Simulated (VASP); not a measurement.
Here is a VASP 6.6.1 calculation.

File INCAR:

```
  PREC = Accurate
  ENCUT = 520
  EDIFF = 1E-8
  ISMEAR = -1
  SIGMA = 0.08
  LREAL = F
  LASPH = T
  NELM = 150
  ALGO = Normal
  ISIF = 2
  LWAVE = F
  LCHARG = F
  MAGMOM = 0 0 0
  LORBIT = 11
  LSORBIT = T
  GGA_COMPAT = F
  LORBMOM = T
  GGA = PE
  LEFG = T
  NBANDS = 25
```

Contents of KPOINTS:

```
regular mesh
0
Gamma
  16 16 16
```

The input POSCAR:

```
Ge
1.0
    0.0000000000      2.1605055718      2.1605055718
    2.1605055718      0.0000000000      2.1605055718
    2.1605055718      2.1605055718      0.0000000000
Ge
1
Direct
    0.0000000000      0.0000000000      0.0000000000
```

Potentials or basis: VASP PAW PBE potentials, release 64 (Ge_d).

The run is started by

```bash
$ cat potpaw_PBE.64/Ge_d/POTCAR > POTCAR
$ mpirun -np 1 vasp_ncl > vasp.out
```

(1) What does it give for the pressure?

(2) Predict the net moment.

Results:

(1) -1.8 GPa.

(2) 0.00 μB per cell.

Run time: the VASP run behind this took 73 s of wall time on one MPI rank of AMD EPYC 9R45 (Zen 5). The host was shared, so the time is rough.
